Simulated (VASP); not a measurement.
InP, 2 atoms in the cell. It takes space group F-43m (No. 216, cubic). Conventional cell: a = 5.904 Å, b = 5.904 Å, c = 5.904 Å, α = 90.00°, β = 90.00°, γ = 90.00°. Within 3.4 Å of In (site symmetry -43m) lie 4 P at 2.56 Å. Within 3.4 Å of P (site symmetry -43m) lie 4 In at 2.56 Å. 

```yaml
Program: VASP 6.6.1
Task: single point
Functional: LDA
Potentials_or_basis: VASP PAW LDA potentials, release 64 (In_d, P)
Cutoff: 520 eV
k_mesh: 6 × 6 × 6
Occupations: gaussian, width 0.1 eV
Spin: no spin polarisation
Dipole_correction: no
Further_INCAR_settings: ALGO = Normal; EDIFF = 1e-07; NBANDS = 16
```

Potentials or basis: VASP PAW LDA potentials, release 64 (In_d, P).

The run is started by

```console
$ cat potpaw_LDA.64/In_d/POTCAR potpaw_LDA.64/P/POTCAR > POTCAR
$ mpirun -np 1 vasp_std > vasp.out
```

Hardware: 1 thread of Oxide Virtual Turin-like Processor, with other jobs on the host.

How long does it take, and how much memory?

Run time: 8.8 s on 1 thread of Oxide Virtual Turin-like Processor (shared host), peak memory 0.12 GiB. Counts: scf iterations 13, k points 16.
